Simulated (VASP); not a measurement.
# MoS2 in VASP: single point with PBEsol+D3(BJ)

Aim: the single point of MoS2 with PBEsol+D3(BJ).

Program: VASP 6.6.1. These are calculated values, not measurements. Logs are shortened: lines on timing, memory, paths and dates and some standing lists are left out, and cuts for length are marked.

## (1) The cell of the first run

The cell holds a slab with vacuum, 3 atoms: a = 3.265 Å, b = 3.265 Å, c = 25.920 Å, α = 90.00°, β = 90.00°, γ = 120.00°.

## (2) Single point, PBEsol+D3(BJ)

Input file INCAR:

```
ALGO = Normal
DIPOL = 0.5 0.5 0.366
EDIFF = 1E-6
ENCUT = 400
GGA = PS
GGA_COMPAT = F
IDIPOL = 3
ISIF = 2
ISMEAR = 0
IVDW = 12
LASPH = T
LCHARG = F
LDIPOL = T
LREAL = F
LWAVE = F
NBANDS = 20
NELM = 120
NELMDL = -8
PREC = Accurate
SIGMA = 0.04
```

Input file KPOINTS:

```
k-points
0
Gamma
  12 12 1
```

Input file POSCAR:

```
MoS2
1.0
    3.2647955827      0.0000000000      0.0000000000
   -1.6323977914      2.8273959127      0.0000000000
    0.0000000000      0.0000000000     25.9200000000
S Mo
2 1
Direct
    0.6666666667      0.3333333333      0.3079247829
    0.6666666667      0.3333333333      0.4245896523
    0.3333333333      0.6666666667      0.3663789144
```

Potentials or basis: VASP PAW PBE potentials, release 64 (S, Mo_sv).

Launch:

```
cat potpaw_PBE.64/S/POTCAR potpaw_PBE.64/Mo_sv/POTCAR > POTCAR
mpirun -np 1 vasp_std > vasp.out
```

OUTCAR:

```text
EDIFF = 1E-6
   ENCUT = 400
   GGA = PS
   ISIF = 2
   ISMEAR = 0
   IVDW = 12
   LASPH = T
   LREAL = F
   NELM = 120
   NELMDL = -8
   PREC = Accurate
 IVDW          = 12

 ion  position               nearest neighbor table
   1  0.667  0.333  0.308-   3 2.42   3 2.42   3 2.42
   2  0.667  0.333  0.425-   3 2.41   3 2.41   3 2.41
   3  0.333  0.667  0.366-   2 2.41   2 2.41   2 2.41   1 2.42   1 2.42   1 2.42

  LATTYP: Found a hexagonal cell.
 ALAT       =     3.2647955827
 C/A-ratio  =     7.9392413226

  Lattice vectors:

 A1 = (   3.2647955827,   0.0000000000,   0.0000000000)
 A2 = (  -1.6323977914,   2.8273959127,   0.0000000000)
 A3 = (   0.0000000000,   0.0000000000,  25.9200000000)

Analysis of symmetry for initial positions (statically):
=====================================================================
 Subroutine PRICEL returns:
 Original cell was already a primitive cell.

 Routine SETGRP: Setting up the symmetry group for a
 hexagonal supercell.

 Subroutine GETGRP returns: Found  6 space group operations
 (whereof  6 operations were pure point group operations)
 out of a pool of 24 trial point group operations.

The static configuration has the point symmetry C_3v.

Analysis of symmetry for dynamics (positions and initial velocities):
=====================================================================
 Subroutine PRICEL returns:
 Original cell was already a primitive cell.

 Routine SETGRP: Setting up the symmetry group for a
 hexagonal supercell.

 Subroutine GETGRP returns: Found  6 space group operations
 (whereof  6 operations were pure point group operations)
 out of a pool of 24 trial point group operations.

The dynamic configuration has the point symmetry C_3v.

 Subroutine INISYM returns: Found  6 space group operations
 (whereof  6 operations are pure point group operations),
 and found     1 'primitive' translations

----------------------------------------------------------------------------------------

                                     Primitive cell

  volume of cell :     239.2641

  direct lattice vectors                    reciprocal lattice vectors
     3.264795583  0.000000000  0.000000000     0.306297891  0.176841170  0.000000000
    -1.632397791  2.827395913  0.000000000     0.000000000  0.353682339  0.000000000
     0.000000000  0.000000000 25.920000000     0.000000000  0.000000000  0.038580247

  length of vectors
     3.264795583  3.264795583 25.920000000     0.353682339  0.353682339  0.038580247

  position of ions in fractional coordinates (direct lattice)
     0.666666667  0.333333333  0.307924783
     0.666666667  0.333333333  0.424589652
     0.333333333  0.666666667  0.366378914

  ion indices of the primitive-cell ions
   primitive index   ion index
                 1           1
                 2           2
                 3           3

----------------------------------------------------------------------------------------

 KPOINTS: k-points

Automatic generation of k-mesh.
 Grid dimensions read from file:
 generate k-points for:   12   12    1

 Generating k-lattice:

  Cartesian coordinates                     Fractional coordinates (reciprocal lattice)
     0.025524824  0.014736764  0.000000000     0.083333333  0.000000000  0.000000000
     0.000000000  0.029473528  0.000000000     0.000000000  0.083333333  0.000000000
     0.000000000  0.000000000  0.038580247     0.000000000  0.000000000  1.000000000

  Length of vectors
     0.029473528  0.029473528  0.038580247

  Shift w.r.t. Gamma in fractional coordinates (k-lattice)
     0.000000000  0.000000000  0.000000000

 Subroutine IBZKPT returns following result:
 ===========================================

 Found     19 irreducible k-points:

 Following reciprocal coordinates:
            Coordinates               Weight
  0.000000  0.000000  0.000000      1.000000
  0.083333 -0.000000  0.000000      6.000000
  0.166667 -0.000000  0.000000      6.000000
  0.250000  0.000000  0.000000      6.000000
  0.333333 -0.000000  0.000000      6.000000
  0.416667 -0.000000  0.000000      6.000000
[... 11 lines left out ...]
  0.333333  0.250000  0.000000     12.000000
  0.333333  0.333333  0.000000      2.000000
   k-points           NKPTS =     19   k-points in BZ     NKDIM =     19   number of bands    NBANDS=     20
   number of dos      NEDOS =    301   number of ions     NIONS =      3
   total plane-waves  NPLWV = 103680
   dimension x,y,z NGX =    24 NGY =   24 NGZ =  180
   dimension x,y,z NGXF=    48 NGYF=   48 NGZF=  360
   ions per type =               2   1
   NGX,Y,Z   is equivalent  to a cutoff of  12.22, 12.22, 11.54 a.u.
   NGXF,Y,Z  is equivalent  to a cutoff of  24.44, 24.44, 23.09 a.u.
 SYSTEM =  unknown system
   PREC   = accura    normal or accurate (medium, high low for compatibility)
   ISTART =      0    job   : 0-new  1-cont  2-samecut
   ICHARG =      2    charge: 1-file 2-atom 10-const
   ISPIN  =      1    spin polarized calculation?
   LNONCOLLINEAR =      F non collinear calculations
   LSORBIT =      F    spin-orbit coupling
   LASPH  =      T    aspherical Exc in radial PAW
   ENCUT  =  400.0 eV  29.40 Ry    5.42 a.u.   5.32  5.32 42.27*2*pi/ulx,y,z
   NELM   =    120;   NELMIN=  2; NELMDL= -8     # of ELM steps
   EDIFF  = 0.1E-05   stopping-criterion for ELM
   LREAL  =      F    real-space projection
   EDIFFG = 0.1E-04   stopping-criterion for IOM
   NSW    =      0    number of steps for IOM
   IBRION =     -1    ionic relax: 0-MD 1-quasi-New 2-CG
   NFREE  =      0    steps in history (QN), initial steepest desc. (CG)
   ISIF   =      2    stress and relaxation
   ISYM   =      2    0-nonsym 1-usesym 2-fastsym
   POTIM  = 0.5000    time-step for ionic-motion
   TEBEG  =    0.0;   TEEND  =   0.0 temperature during run
   PSTRESS=    0.0 pullay stress
   NELECT =      26.0000    total number of electrons
   NUPDOWN=      -1.0000    fix difference up-down
   EMIN   =  10.00;   EMAX   =-10.00  energy-range for DOS
   EFERMI =   0.00;   METHOD = LEGACY
   ISMEAR =     0;   SIGMA  =   0.04  broadening in eV -4-tet -1-fermi 0-gaus
   EFERMI_NEDOS =   21; number of points for ismear=-14 and -15
   IALGO  =     38    algorithm
   IMIX   =      4    mixing-type and parameters
     AMIX     =   0.40;   BMIX     =  1.00
     AMIX_MAG =   1.60;   BMIX_MAG =  1.00
  volume/ion in A,a.u.               =      79.75       538.21
  Fermi-wavevector in a.u.,A,eV,Ry     =   0.781220  1.476292  8.303701  0.610305
  Thomas-Fermi vector in A             =   1.884693
   LORBIT       =      0    0 simple, 1 ext, 2 COOP (PROOUT), +10 PAW based schemes
   GGA     = PS    functional components
   LHFCALC =     F    Hartree Fock is set to
   AEXX    =    0.0000 exact exchange contribution
   IVDW    =    12    specifies the selected vdW correction
   LEPSILON=     F    determine dielectric tensor
   LRPA    =     F    only Hartree local field effects (RPA)
 non-spin polarized calculation
 Gauss-broadening in eV      SIGMA  =   0.04
  energy-cutoff  :      400.00
  volume of cell :      239.26
 maximum number of plane-waves:      4393
 NGX is ok and might be reduce to    24
   NGX = 11   NGY = 11   NGZ = 85

 dipolmoment           0.000000      0.000000     -0.000002 electrons x Angstroem

 number of electron      25.9999999 magnetization

 dipolmoment           0.000000      0.000000      0.000276 electrons x Angstroem

 Free energy of the ion-electron system (eV)
  ---------------------------------------------------
  ext. energy  EPLUGINS =         0.00000000
  ---------------------------------------------------
  free energy    TOTEN  =       -23.28872787 eV

  energy without entropy =      -23.28872787  energy(sigma->0) =      -23.28872787

 E-fermi :  -2.6745     XC(G=0):  -2.8868

 val. band max:       -2.8417112627   @ k =   0.0000   0.0000   0.0000
 cond. band min:      -1.9109106018   @ k =   0.3333   0.3333   0.0000
 fundamental gap:      0.9308006609
 Fermi energy:        -2.6745398708

 k-point     1 :       0.0000    0.0000    0.0000
  band No.  band energies     occupation
      1     -64.0031      2.00000
      2     -38.1363      2.00000
      3     -38.0187      2.00000
      4     -38.0187      2.00000
      5     -17.1274      2.00000
      6     -15.6786      2.00000
[... 12 lines left out ...]
     19       2.6175      0.00000
     20       2.7289      0.00000

 k-point     2 :       0.0833   -0.0000    0.0000
  band No.  band energies     occupation
      1     -64.0012      2.00000
      2     -38.1323      2.00000
      3     -38.0390      2.00000
      4     -38.0232      2.00000
      5     -17.0338      2.00000
      6     -15.6453      2.00000
[... 12 lines left out ...]
     19       2.7459      0.00000
     20       2.9991      0.00000

 k-point     3 :       0.1667   -0.0000    0.0000
  band No.  band energies     occupation
      1     -63.9962      2.00000
      2     -38.1216      2.00000
      3     -38.0943      2.00000
      4     -38.0360      2.00000
      5     -16.7689      2.00000
      6     -15.5513      2.00000
[... 12 lines left out ...]
     19       3.1196      0.00000
     20       3.5152      0.00000

 k-point     4 :       0.2500    0.0000    0.0000
  band No.  band energies     occupation
      1     -63.9894      2.00000
      2     -38.1689      2.00000
      3     -38.1068      2.00000
      4     -38.0532      2.00000
      5     -16.3811      2.00000
      6     -15.4145      2.00000
[... 314 lines left out ...]
 k-point    18 :       0.3333    0.2500    0.0000
  band No.  band energies     occupation
      1     -63.9731      2.00000
      2     -38.2652      2.00000
      3     -38.1723      2.00000
      4     -38.0720      2.00000
      5     -15.3088      2.00000
      6     -15.0092      2.00000
[... 12 lines left out ...]
     19       4.9807      0.00000
     20       6.0925      0.00000

 k-point    19 :       0.3333    0.3333    0.0000
  band No.  band energies     occupation
      1     -63.9722      2.00000
      2     -38.2448      2.00000
      3     -38.2051      2.00000
      4     -38.0700      2.00000
      5     -15.2430      2.00000
      6     -14.9780      2.00000
[... 12 lines left out ...]
     19       4.5465      0.00000
     20       6.3884      0.00000

------------------------ aborting loop because EDIFF is reached ----------------------------------------

 vacuum level on the upper side and lower side of the slab       (xc-potential included)        -0.007        -0.012

 Edisp (eV)   -0.68631

 E8    (eV) :    -0.4499

  FORCE on cell =-STRESS in cart. coord.  units (eV):
  Direction    XX          YY          ZZ          XY          YZ          ZX
  --------------------------------------------------------------------------------------
  -------------------------------------------------------------------------------------
  Total      -4.09700    -4.09700     0.10169     0.00000    -0.00000    -0.00000
  in kB     -27.43464   -27.43464     0.68092     0.00000    -0.00000    -0.00000
  external pressure =      -18.06 kB  Pullay stress =        0.00 kB

 VOLUME and BASIS-vectors are now :
 -----------------------------------------------------------------------------
  energy-cutoff  :      400.00
  volume of cell :      239.26
      direct lattice vectors                 reciprocal lattice vectors
     3.264795583  0.000000000  0.000000000     0.306297891  0.176841170  0.000000000
    -1.632397791  2.827395913  0.000000000     0.000000000  0.353682339  0.000000000
     0.000000000  0.000000000 25.920000000     0.000000000  0.000000000  0.038580247

 POSITION                                       TOTAL-FORCE (eV/Angst)
 -----------------------------------------------------------------------------------
      1.63240      0.94247      7.98141        -0.000000      0.000000     -0.025197
      1.63240      0.94247     11.00536        -0.000000     -0.000000      0.117612
     -0.00000      1.88493      9.49654         0.000000     -0.000000     -0.092414
 -----------------------------------------------------------------------------------
    total drift:                                0.000000     -0.000000     -0.000394

  FREE ENERGIE OF THE ION-ELECTRON SYSTEM (eV)
  ---------------------------------------------------
  free  energy   TOTEN  =       -23.9750362151 eV

  energy  without entropy=      -23.9750362151  energy(sigma->0) =      -23.97503622

 vacuum level on the upper side and lower side of the slab         2.865         2.859
```

Wall time 2.8 min (1 thread of Intel Xeon 8481C, shared host); peak memory 0.31 GiB.

What came out:

- Free energy: -23.9750 eV
- Largest force: 0.118 eV/Å
- Band gap on the k mesh: 0.93 eV (least direct gap 1.38 eV)
- Dispersion energy per atom: -0.229 eV

Forces on the atoms (eV/Å):
```
S    0.000  0.000 -0.025
S    0.000  0.000  0.118
Mo   0.000  0.000 -0.092
```

Caveat: the PAW data sets were made with another functional, which shifts forces and pressure a little.
